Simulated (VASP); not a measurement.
# CoPdO2 (R-3m) in VASP: single point with PBEsol

Aim: the single point of CoPdO2 with PBEsol.

All numbers are computed with VASP 6.6.1; they aren't measurements. Logs are shortened: lines on timing, memory, paths and dates and some standing lists are left out, and cuts for length are marked.

**1. The cell of the first run**

The structure is trigonal, space group R-3m (No. 166). The conventional cell has a = 2.894 Å, b = 2.894 Å, c = 16.670 Å, α = 90.00°, β = 90.00°, γ = 120.00°. Within 2.5 Å of Co (site symmetry -3m) lie 6 O at 1.90 Å. Pd (site symmetry -3m) has 2 O at 1.88 Å within 2.5 Å. Within 2.5 Å of O (site symmetry 3m) lie 1 Pd at 1.88 Å and 3 Co at 1.90 Å and 3 O at 2.46 Å.

**2. Single point, PBEsol**

INCAR

```
SYSTEM = CoPdO2
PREC = Accurate
ENCUT = 520
EDIFF = 1E-7
ISMEAR = 0
SIGMA = 0.15
LREAL = .FALSE.
LASPH = .TRUE.
NELM = 60
ALGO = Normal
ISIF = 2
LWAVE = .FALSE.
LCHARG = .FALSE.
GGA = PS
NBANDS = 24
```

KPOINTS

```
regular mesh
0
G
  24 24 24
  0 0 0
```

POSCAR

```
CoPdO2
1.0
    1.4471347140      0.8355036167      5.5565403743
   -1.4471347140      0.8355036167      5.5565403743
    0.0000000000     -1.6710072334      5.5565403743
Co Pd O
1 1 2
Direct
    0.5000000000      0.5000000000      0.5000000000
    0.0000000000      0.0000000000      0.0000000000
    0.1125747499      0.1125747499      0.1125747499
    0.8874252501      0.8874252501      0.8874252501
```

Potentials or basis: VASP PAW PBE potentials, release 64 (Co, Pd, O).

Started as:

```console
$ cat potpaw_PBE.64/Co/POTCAR potpaw_PBE.64/Pd/POTCAR potpaw_PBE.64/O/POTCAR > POTCAR
$ mpirun -np 1 vasp_std > vasp.out
```

OUTCAR:

```text
SYSTEM = CoPdO2
   PREC = Accurate
   ENCUT = 520
   EDIFF = 1E-7
   ISMEAR = 0
   LREAL = .FALSE.
   LASPH = .TRUE.
   NELM = 60
   ISIF = 2
   GGA = PS

 ion  position               nearest neighbor table
   1  0.500  0.500  0.500-   3 1.90   3 1.90   4 1.90   4 1.90   3 1.90   4 1.90   2 3.24   2 3.24
                             2 3.24   2 3.24   2 3.24   2 3.24
   2  0.000  0.000  0.000-   3 1.88   4 1.88   1 3.24   1 3.24   1 3.24   1 3.24   1 3.24   1 3.24

   3  0.113  0.113  0.113-   2 1.88   1 1.90   1 1.90   1 1.90
   4  0.887  0.887  0.887-   2 1.88   1 1.90   1 1.90   1 1.90

  LATTYP: Found a trigonal (rhomboedric) cell.
 ALAT       =     5.8023621143
 COS(alpha) =     0.8755948781

  Lattice vectors:

 A1 = (   1.4471347140,   0.8355036167,   5.5565403743)
 A2 = (  -1.4471347140,   0.8355036167,   5.5565403743)
 A3 = (   0.0000000000,  -1.6710072334,   5.5565403743)

Analysis of symmetry for initial positions (statically):
=====================================================================
 Subroutine PRICEL returns:
 Original cell was already a primitive cell.

 Routine SETGRP: Setting up the symmetry group for a
 trigonal (rhombohedral) supercell.

 Subroutine GETGRP returns: Found 12 space group operations
 (whereof 12 operations were pure point group operations)
 out of a pool of 12 trial point group operations.

The static configuration has the point symmetry D_3d.

Analysis of symmetry for dynamics (positions and initial velocities):
=====================================================================
 Subroutine PRICEL returns:
 Original cell was already a primitive cell.

 Routine SETGRP: Setting up the symmetry group for a
 trigonal (rhombohedral) supercell.

 Subroutine GETGRP returns: Found 12 space group operations
 (whereof 12 operations were pure point group operations)
 out of a pool of 12 trial point group operations.

The dynamic configuration has the point symmetry D_3d.

 Subroutine INISYM returns: Found 12 space group operations
 (whereof 12 operations are pure point group operations),
 and found     1 'primitive' translations

----------------------------------------------------------------------------------------

                                     Primitive cell

  volume of cell :      40.3100

  direct lattice vectors                    reciprocal lattice vectors
     1.447134714  0.835503617  5.556540374     0.345510335  0.199480485  0.059989366
    -1.447134714  0.835503617  5.556540374    -0.345510335  0.199480485  0.059989366
     0.000000000 -1.671007233  5.556540374     0.000000000 -0.398960970  0.059989366

[... 90 lines left out ...]
   NSW    =      0    number of steps for IOM
   IBRION =     -1    ionic relax: 0-MD 1-quasi-New 2-CG
   NFREE  =      0    steps in history (QN), initial steepest desc. (CG)
   ISIF   =      2    stress and relaxation
   ISYM   =      2    0-nonsym 1-usesym 2-fastsym
   POTIM  = 0.5000    time-step for ionic-motion
   TEBEG  =    0.0;   TEEND  =   0.0 temperature during run
   PSTRESS=    0.0 pullay stress
   NELECT =      31.0000    total number of electrons
   NUPDOWN=      -1.0000    fix difference up-down
   EMIN   =  10.00;   EMAX   =-10.00  energy-range for DOS
   EFERMI =   0.00;   METHOD = LEGACY
   ISMEAR =     0;   SIGMA  =   0.15  broadening in eV -4-tet -1-fermi 0-gaus
   EFERMI_NEDOS =   21; number of points for ismear=-14 and -15
   IALGO  =     38    algorithm
   IMIX   =      4    mixing-type and parameters
     AMIX     =   0.40;   BMIX     =  1.00
     AMIX_MAG =   1.60;   BMIX_MAG =  1.00
  volume/ion in A,a.u.               =      10.08        68.01
  Fermi-wavevector in a.u.,A,eV,Ry     =   1.499884  2.834370 30.608381  2.249653
  Thomas-Fermi vector in A             =   2.611456
   LORBIT       =      0    0 simple, 1 ext, 2 COOP (PROOUT), +10 PAW based schemes
   GGA     = PS    functional components
   LHFCALC =     F    Hartree Fock is set to
   AEXX    =    0.0000 exact exchange contribution
   IVDW    =     0    specifies the selected vdW correction
   LEPSILON=     F    determine dielectric tensor
   LRPA    =     F    only Hartree local field effects (RPA)
 non-spin polarized calculation
 Gauss-broadening in eV      SIGMA  =   0.15
  energy-cutoff  :      520.00
  volume of cell :       40.31
 maximum number of plane-waves:      1119
 NGX is ok and might be reduce to    48

 number of electron      31.0000001 magnetization

 Free energy of the ion-electron system (eV)
  ---------------------------------------------------
  ext. energy  EPLUGINS =         0.00000000
  ---------------------------------------------------
  free energy    TOTEN  =       -27.51910387 eV

  energy without entropy =      -27.51131734  energy(sigma->0) =      -27.51521061

 E-fermi :   8.2632     XC(G=0): -12.8524

 val. band max:        8.0916081217   @ k =  -0.2083  -0.2083   0.1667
 cond. band min:       8.2796905053   @ k =  -0.2917  -0.3750   0.0417
 fundamental gap:      0.1880823836
 Fermi energy:         8.2631596714

 k-point     1 :       0.0000    0.0000    0.0000
  band No.  band energies     occupation
      1     -13.2168      2.00000
      2     -10.9679      2.00000
      3      -1.0061      2.00000
      4       1.4489      2.00000
      5       1.4489      2.00000
      6       2.8597      2.00000
[... 637 lines left out ...]
     23      21.8185      0.00000
     24      22.8357      0.00000

 [... further k-points ...]

------------------------ aborting loop because EDIFF is reached ----------------------------------------

  FORCE on cell =-STRESS in cart. coord.  units (eV):
  Direction    XX          YY          ZZ          XY          YZ          ZX
  --------------------------------------------------------------------------------------
  -------------------------------------------------------------------------------------
  Total       -1.5681379     -1.5681379      7.8585405      0.0000000      0.0000000      0.0000000
  in kB      -62.3278026    -62.3278026    312.3485241      0.0000000      0.0000000      0.0000000
  external PRESSURE =      62.5643063 kB  Pullay stress =       0.0000000 kB

 VOLUME and BASIS-vectors are now :
 -----------------------------------------------------------------------------
  energy-cutoff  :      520.00
  volume of cell :       40.31
      direct lattice vectors                 reciprocal lattice vectors
     1.447134714  0.835503617  5.556540374     0.345510335  0.199480485  0.059989366
    -1.447134714  0.835503617  5.556540374    -0.345510335  0.199480485  0.059989366
     0.000000000 -1.671007233  5.556540374     0.000000000 -0.398960970  0.059989366

 POSITION                                       TOTAL-FORCE (eV/Angst)
 -----------------------------------------------------------------------------------
      0.00000      0.00000      8.33481         0.000000      0.000000      0.000000
      0.00000      0.00000      0.00000        -0.000000      0.000000      0.000000
      0.00000      0.00000      1.87658        -0.000000     -0.000000      1.402496
      0.00000      0.00000     14.79304        -0.000000      0.000000     -1.402496
 -----------------------------------------------------------------------------------
    total drift:                               -0.000000      0.000000     -0.000000

  FREE ENERGIE OF THE ION-ELECTRON SYSTEM (eV)
  ---------------------------------------------------
  free  energy   TOTEN  =       -27.5191038744 eV

  energy  without entropy=      -27.5113173401  energy(sigma->0) =      -27.51521061
```

It took 46 min on 1 thread of AMD EPYC 9R45 (Zen 5), shared host; peak memory 1.4 GiB.

What came out:

```
Free energy            : -27.5191 eV
Pressure               : 6.3 GPa
Largest force          : 1.402 eV/Å
Band gap on the k mesh : zero (an odd number of electrons rules out a gap without spin polarisation)
```

Forces in eV/Å, atoms in the order of the input:
```
Co   0.000  0.000  0.000
Pd   0.000  0.000  0.000
O    0.000  0.000  1.402
O    0.000  0.000 -1.402
```

Caveat: the stress differs along the axes, from -6 to 31 GPa; the PAW data sets were made with another functional, which shifts forces and pressure a little; an odd number of electrons without spin polarisation forces a metal; a magnetic or distorted state may lie lower; the run has no spin polarisation; semilocal functionals often make such compounds metallic where correlation or magnetic order opens a gap, which also shifts bond lengths.

The gap in the log of VASP goes by the Fermi energy; the results here count the filled bands.